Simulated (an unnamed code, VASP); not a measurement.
**Two plane-wave programs on SnGeTe2**

```
Ge Sn Te
1.0
     2.18097    1.25918    7.14793
    -2.18097    1.25918    7.14793
     0.00000   -2.51836    7.14793
Ge Sn Te
1 1 2
Direct
  0.00000 0.00000 0.00000
  0.50000 0.50000 0.50000
  0.25579 0.25579 0.25579
  0.74421 0.74421 0.74421
```

Alike in both runs: task single point; functional PBE; k mesh 8 × 8 × 8; no spin polarisation.

|  | VASP | unnamed code |
| --- | --- | --- |
| version | VASP 6.6.1 | unnamed code |
| potentials or method | VASP PAW PBE potentials, release 64 (Ge_d, Sn_d, Te) | plane waves, PAW |
| plane-wave cutoff (eV) | 520 | 420 |
| occupations | gaussian, width 0.01 eV | fixed |
| valence electrons in the cell | 40 | 60 |

|  | VASP | unnamed code | unnamed code less VASP |
| --- | --- | --- | --- |
| gap on the k mesh at the Fermi level (eV) | 0.23 | 0.23 | +0.001 |
| pressure (GPa) | 0.8 | 0.8 | +0.03 |
| rms of the force components (eV/Å) | 0.013 | 0.013 | 0.0000 |

Atom by atom the forces differ by 0.000 eV/Å (rms over components). VASP's potentials hold 40 valence electrons a cell and the unnamed code's 60, so a difference there can come from the potentials and not from the codes.

Spin-orbit coupling is off throughout.

Cost of the runs:

- unnamed code: 8.4 s of wall time on 2 threads of an Arm Neoverse V1, started by `dft run input.yaml --threads 2 --pin off --max-ram 2764MiB --backend cpu --events-out ev --progress --plain --runs-dir out`.

Each time is that of a single run on a host shared with other jobs, which can slow it. A run may also have computed things that aren't shown. The unnamed code was a development build.
